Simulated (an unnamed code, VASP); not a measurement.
**TiIn5 in VASP and in the unnamed code**

```xyz
6
Lattice="-3.9648 3.9648 3.0528 3.9648 -3.9648 3.0528 3.9648 3.9648 -3.0528" Properties=species:S:1:pos:R:3 pbc="T T T"
Ti    0.0000    0.0000    0.0000
In    2.0227    2.0227    3.0528
In    1.9422    1.9422    0.0000
In   -2.0227    2.0227    3.0528
In    2.0227   -2.0227    3.0528
In    0.0000    0.0000    3.0528
```

Alike in both runs: functional PBE; k mesh 4 × 4 × 4; occupations gaussian, width 0.1 eV; no spin polarisation.

The unnamed code relaxed the structure, and its values are those at the end. VASP's run is a single point on that final structure, the one shown.

|  | VASP | unnamed code |
| --- | --- | --- |
| version | VASP 6.6.1 | unnamed code |
| potentials or method | VASP PAW PBE potentials, release 64 (Ti_sv, In_d) | scalar-relativistic, plane waves, PAW |
| plane-wave cutoff (eV) | 520 | 420 |
| valence electrons in the cell | 77 | 77 |

|  | VASP | unnamed code | unnamed code less VASP |
| --- | --- | --- | --- |
| gap on the k mesh at the Fermi level (eV) | none | none | - |
| pressure (GPa) | 0.2 | 0.2 | +0.02 |
| rms of the force components (eV/Å) | 0.009 | 0.007 | -0.0018 |

A gap of «none» marks a metal or a gap that the smearing closes. With one functional, cell and mesh, what is left measures potentials, basis and numerics.

Time and hardware:

|  | VASP | unnamed code |
| --- | --- | --- |
| wall time | not given | 31 s |
| run on | 1 core | 1 thread |
| processor | AMD EPYC 9R45 (Zen 5) | Intel Xeon 6975P-C (Granite Rapids) |
| launch command | `mpirun -np 1 vasp_std > vasp.out` | `dft run input.yaml --threads 1 --pin off --max-ram 2560MiB --backend cpu --events-out ev --progress --plain --runs-dir out` |

Each run was timed once on a host shared with other jobs, which can slow it. The unnamed code's time covers its whole relaxation, of 9 steps. The unnamed code was a development build.
